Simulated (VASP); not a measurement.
# GaN (P6_3mc) in VASP: notebook

GaN is run at these levels: r2SCAN; tasks: single point.

Program: VASP 6.6.1. These are calculated values, not measurements. Logs are shortened: lines on timing, memory, paths and dates and some standing lists are left out, and cuts for length are marked.

## Step 1: The cell of the first run

The structure is hexagonal, space group P6_3mc (No. 186). Conventional cell: a = 3.146 Å, b = 3.146 Å, c = 10.145 Å, α = 90.00°, β = 90.00°, γ = 120.00°. Within 2.5 Å of Ga (site symmetry 3m) lie 4 N at 1.91 to 1.96 Å. Ga (site symmetry 3m) has 3 N at 1.90 Å within 2.5 Å. Within 2.5 Å of N (site symmetry 3m) lie 4 Ga at 1.90 to 1.96 Å. N (site symmetry 3m) has 3 Ga at 1.91 Å within 2.5 Å.

## Step 2: Single point, r2SCAN

POSCAR

```
GaN
1.0
    3.1459778032      0.0000000000      0.0000000000
   -1.5729889016      2.7244966974      0.0000000000
    0.0000000000      0.0000000000     10.1454165942
Ga N
4 4
Direct
    0.0000000000      0.0000000000      0.7858680000
    0.6666666667      0.3333333333      0.0373490000
    0.3333333333      0.6666666667      0.5373490000
    0.0000000000      0.0000000000      0.2858680000
    0.0000000000      0.0000000000      0.0930380000
    0.6666666667      0.3333333333      0.3437450000
    0.0000000000      0.0000000000      0.5930380000
    0.3333333333      0.6666666667      0.8437450000
```

INCAR.step1

```
SYSTEM = GaN
  PREC = Accurate
  ENCUT = 520
  ISMEAR = -1
  SIGMA = 0.05
  LREAL = .False.
  LASPH = .True.
  NELM = 60
  NBANDS = 46
  GGA = PE
  ALGO = Normal
  EDIFF = 1E-4
  LWAVE = .True.
  LCHARG = .False.
```

INCAR.step2

```
SYSTEM = GaN
  PREC = Accurate
  ENCUT = 520
  EDIFF = 1E-6
  ISMEAR = -1
  SIGMA = 0.05
  LREAL = .False.
  LASPH = .True.
  NELM = 60
  ALGO = Normal
  ISIF = 2
  LWAVE = .False.
  LCHARG = .True.
  METAGGA = R2SCAN
  LMIXTAU = .True.
  LELF = .True.
  LVHAR = .True.
  NBANDS = 46
  ISTART = 1
```

KPOINTS

```
regular mesh
0
Gamma
  10 10 3
  0 0 0
```

Potentials or basis: VASP PAW PBE potentials, release 64 (Ga_d, N).

On the command line:

```bash
> cat potpaw_PBE.64/Ga_d/POTCAR potpaw_PBE.64/N/POTCAR > POTCAR
> cp INCAR.step1 INCAR
> mpirun -np 1 vasp_std > vasp.out
> cp INCAR.step2 INCAR
> mpirun -np 1 vasp_std > vasp.out
```

OUTCAR:

```text
SYSTEM = GaN
   PREC = Accurate
   ENCUT = 520
   EDIFF = 1E-6
   ISMEAR = -1
   LREAL = .False.
   LASPH = .True.
   NELM = 60
   ISIF = 2
   METAGGA = R2SCAN
   ISTART = 1

 ion  position               nearest neighbor table
   1  0.000  0.000  0.786-   8 1.91   8 1.91   8 1.91   7 1.96
   2  0.667  0.333  0.037-   5 1.90   5 1.90   5 1.90
   3  0.333  0.667  0.537-   7 1.90   7 1.90   7 1.90
   4  0.000  0.000  0.286-   6 1.91   6 1.91   6 1.91   5 1.96
   5  0.000  0.000  0.093-   2 1.90   2 1.90   2 1.90   4 1.96
   6  0.667  0.333  0.344-   4 1.91   4 1.91   4 1.91
   7  0.000  0.000  0.593-   3 1.90   3 1.90   3 1.90   1 1.96
   8  0.333  0.667  0.844-   1 1.91   1 1.91   1 1.91

  LATTYP: Found a hexagonal cell.
 ALAT       =     3.1459778032
 C/A-ratio  =     3.2248849893

  Lattice vectors:

 A1 = (   3.1459778032,   0.0000000000,   0.0000000000)
 A2 = (  -1.5729889016,   2.7244966974,   0.0000000000)
 A3 = (   0.0000000000,   0.0000000000,  10.1454165942)

Analysis of symmetry for initial positions (statically):
=====================================================================
 Subroutine PRICEL returns:
 Original cell was already a primitive cell.

 Routine SETGRP: Setting up the symmetry group for a
 hexagonal supercell.

 Subroutine GETGRP returns: Found 12 space group operations
 (whereof  6 operations were pure point group operations)
 out of a pool of 24 trial point group operations.

The static configuration has the point symmetry C_3v.
 The point group associated with its full space group is C_6v.

Analysis of symmetry for dynamics (positions and initial velocities):
=====================================================================
 Subroutine PRICEL returns:
 Original cell was already a primitive cell.

 Routine SETGRP: Setting up the symmetry group for a
 hexagonal supercell.

 Subroutine GETGRP returns: Found 12 space group operations
 (whereof  6 operations were pure point group operations)
 out of a pool of 24 trial point group operations.

The dynamic configuration has the point symmetry C_3v.
 The point group associated with its full space group is C_6v.

 Subroutine INISYM returns: Found 12 space group operations
 (whereof  6 operations are pure point group operations),
 and found     1 'primitive' translations

----------------------------------------------------------------------------------------
[... 104 lines left out ...]
   NELM   =     60;   NELMIN=  2; NELMDL=  0     # of ELM steps
   EDIFF  = 0.1E-05   stopping-criterion for ELM
   LREAL  =      F    real-space projection
   EDIFFG = 0.1E-04   stopping-criterion for IOM
   NSW    =      0    number of steps for IOM
   IBRION =     -1    ionic relax: 0-MD 1-quasi-New 2-CG
   NFREE  =      0    steps in history (QN), initial steepest desc. (CG)
   ISIF   =      2    stress and relaxation
   ISYM   =      2    0-nonsym 1-usesym 2-fastsym
   POTIM  = 0.5000    time-step for ionic-motion
   TEBEG  =    0.0;   TEEND  =   0.0 temperature during run
   PSTRESS=    0.0 pullay stress
   NELECT =      72.0000    total number of electrons
   NUPDOWN=      -1.0000    fix difference up-down
   EMIN   =  10.00;   EMAX   =-10.00  energy-range for DOS
   EFERMI =   0.00;   METHOD = LEGACY
   ISMEAR =    -1;   SIGMA  =   0.05  broadening in eV -4-tet -1-fermi 0-gaus
   EFERMI_NEDOS =   21; number of points for ismear=-14 and -15
   IALGO  =     38    algorithm
   IMIX   =      4    mixing-type and parameters
     AMIX     =   0.40;   BMIX     =  1.00
     AMIX_MAG =   1.60;   BMIX_MAG =  1.00
  volume/ion in A,a.u.               =      10.87        73.35
  Fermi-wavevector in a.u.,A,eV,Ry     =   1.537264  2.905007 32.153014  2.363180
  Thomas-Fermi vector in A             =   2.643797
   LORBIT       =      0    0 simple, 1 ext, 2 COOP (PROOUT), +10 PAW based schemes
   METAGGA = R2SCAN    functional components
   LHFCALC =     F    Hartree Fock is set to
   AEXX    =    0.0000 exact exchange contribution
   IVDW    =     0    specifies the selected vdW correction
   LEPSILON=     F    determine dielectric tensor
   LRPA    =     F    only Hartree local field effects (RPA)
 non-spin polarized calculation
  energy-cutoff  :      520.00
  volume of cell :       86.96
 maximum number of plane-waves:      2359
 NGX is ok and might be reduce to    24

 number of electron      72.0000057 magnetization

 Free energy of the ion-electron system (eV)
  ---------------------------------------------------
  ext. energy  EPLUGINS =         0.00000000
  ---------------------------------------------------
  free energy    TOTEN  =       -85.11687562 eV

  energy without entropy =      -85.11687561  energy(sigma->0) =      -85.11687561

 E-fermi :   6.9707     XC(G=0): -13.0152

 val. band max:        6.0969636753   @ k =   0.0000   0.0000   0.0000
 cond. band min:       7.7889409574   @ k =   0.0000   0.0000   0.0000
 fundamental gap:      1.6919772821
 Fermi energy:         6.9706904675

 k-point     1 :       0.0000    0.0000    0.0000
  band No.  band energies     occupation
      1     -11.5751      2.00000
      2     -11.2050      2.00000
      3     -10.3800      2.00000
      4     -10.1180      2.00000
      5      -8.7583      2.00000
      6      -8.7583      2.00000
[... 1165 lines left out ...]
     45      16.1125      0.00000
     46      16.6886      0.00000

 [... further k-points ...]
[... 5 lines left out ...]
  --------------------------------------------------------------------------------------
  -------------------------------------------------------------------------------------
  Total        2.7486753      2.7486753      5.3616010      0.0000000      0.0000000      0.0000000
  in kB       50.6433238     50.6433238     98.7855115      0.0000000      0.0000000      0.0000000
  external PRESSURE =      66.6907197 kB  Pullay stress =       0.0000000 kB

 VOLUME and BASIS-vectors are now :
 -----------------------------------------------------------------------------
  energy-cutoff  :      520.00
  volume of cell :       86.96
      direct lattice vectors                 reciprocal lattice vectors
     3.145977803  0.000000000  0.000000000     0.317866197  0.183520134  0.000000000
    -1.572988902  2.724496697  0.000000000     0.000000000  0.367040269  0.000000000
     0.000000000  0.000000000 10.145416594     0.000000000  0.000000000  0.098566677

 POSITION                                       TOTAL-FORCE (eV/Angst)
 -----------------------------------------------------------------------------------
      0.00000      0.00000      7.97296        -0.000000      0.000000     -0.057717
      1.57299      0.90817      0.37892         0.000000      0.000000     -0.460300
     -0.00000      1.81633      5.45163        -0.000000     -0.000000     -0.460300
      0.00000      0.00000      2.90025         0.000000     -0.000000     -0.057717
      0.00000      0.00000      0.94391        -0.000000     -0.000000     -0.175092
      1.57299      0.90817      3.48744        -0.000000     -0.000000      0.693109
      0.00000      0.00000      6.01662         0.000000     -0.000000     -0.175092
     -0.00000      1.81633      8.56014         0.000000     -0.000000      0.693109
 -----------------------------------------------------------------------------------
    total drift:                               -0.000004     -0.000008      0.077201

  FREE ENERGIE OF THE ION-ELECTRON SYSTEM (eV)
  ---------------------------------------------------
  free  energy   TOTEN  =       -85.1168756154 eV

  energy  without entropy=      -85.1168756145  energy(sigma->0) =      -85.11687561
```

OSZICAR.step1:

```text
N       E                     dE             d eps       ncg     rms          rms(c)
DAV:   1     0.808436398805E+03    0.80844E+03   -0.32623E+04  2850   0.298E+03
DAV:   2     0.107443966330E+03   -0.70099E+03   -0.66624E+03  2616   0.727E+02
DAV:   3    -0.425634703910E+02   -0.15001E+03   -0.14560E+03  2994   0.223E+02
DAV:   4    -0.542036424385E+02   -0.11640E+02   -0.11516E+02  3168   0.648E+01
DAV:   5    -0.546658821344E+02   -0.46224E+00   -0.46128E+00  3416   0.130E+01    0.158E+01
DAV:   6    -0.458882683385E+02    0.87776E+01   -0.25670E+01  4886   0.653E+01    0.412E+00
DAV:   7    -0.462271210738E+02   -0.33885E+00   -0.46623E+00  2866   0.118E+01    0.391E+00
DAV:   8    -0.461668487663E+02    0.60272E-01   -0.26444E-01  3688   0.801E+00    0.152E+00
DAV:   9    -0.461551862490E+02    0.11663E-01   -0.78369E-02  3798   0.305E+00    0.426E-01
DAV:  10    -0.461559997796E+02   -0.81353E-03   -0.14201E-02  3008   0.103E+00    0.231E-01
DAV:  11    -0.461557935011E+02    0.20628E-03   -0.36727E-03  4356   0.746E-01    0.590E-02
DAV:  12    -0.461558583661E+02   -0.64865E-04   -0.89898E-04  3148   0.254E-01
   1 F= -.46155858E+02 E0= -.46155858E+02  d E =-.450289E-07
```

Run time: 4.9 min. Hardware: 1 thread of AMD EPYC 9R45 (Zen 5), shared host; peak memory 0.22 GiB.

Results:

```yaml
Free_energy: -85.1169 eV
Pressure: 6.7 GPa
Largest_force: 0.693 eV/Å
Band_gap_on_the_k_mesh: 1.69 eV
```

Forces in eV/Å, atoms in the order of the input:
```
Ga   0.000  0.000 -0.058
Ga   0.000  0.000 -0.460
Ga   0.000  0.000 -0.460
Ga   0.000  0.000 -0.058
N    0.000  0.000 -0.175
N    0.000  0.000  0.693
N    0.000  0.000 -0.175
N    0.000  0.000  0.693
```

Levels at points of the mesh, in eV from the valence-band top:
```csv
k point,band 32,band 33,band 34,band 35,band 36,band 37,band 38,band 39,band 40,band 41
"(0.00, 0.00, 0.00)",-0.57,-0.57,-0.53,-0.53,0.00,1.69,4.26,4.48,4.50,8.11
"(0.50, 0.00, 0.00)",-2.54,-2.33,-2.11,-1.61,-0.88,2.61,3.15,5.50,5.57,6.59
```

Caveat: the cell stands under pressure; the PAW data sets were made with another functional, which shifts forces and pressure a little.

[end of part 1 of 2]
